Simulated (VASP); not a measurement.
CmTe2, 3 atoms in the cell. It takes space group Fm-3m (No. 225, cubic). Conventional cell: a = 7.659 Å, b = 7.659 Å, c = 7.659 Å, α = 90.00°, β = 90.00°, γ = 90.00°. Cm (site symmetry m-3m) has 8 Te at 3.32 Å within 4.4 Å. Te (site symmetry -43m) has 4 Cm at 3.32 Å and 6 Te at 3.83 Å within 4.4 Å. 

```yaml
Program: VASP 6.6.1
Task: single point
Functional: PBE
Potentials_or_basis: VASP PAW PBE potentials, release 64 (Cm, Te)
Cutoff: 520 eV
k_mesh: 8 × 8 × 8
Occupations: gaussian, width 0.05 eV
Spin: collinear spin
Starting_moments: "[7.66, -0.1, -0.1] μB"
Hubbard_terms: Cm f U = 4.0 eV
Dipole_correction: no
Further_INCAR_settings: ALGO = Fast; EDIFF = 1e-06; NBANDS = 26
```

Potentials or basis: VASP PAW PBE potentials, release 64 (Cm, Te).

The run is started by

```console
$ cat potpaw_PBE.64/Cm/POTCAR potpaw_PBE.64/Te/POTCAR > POTCAR
$ mpirun -np 1 vasp_std > vasp.out
```

Hardware: 1 thread of Intel(R) Xeon(R) Platinum 8488C (Sapphire Rapids) (shared host).

Problem. Estimate the wall time of this run.

Solution. It took 20 min on 1 thread of Intel(R) Xeon(R) Platinum 8488C (Sapphire Rapids), on a shared host, peak memory 0.42 GiB. Counts: scf iterations 73, k points 29.
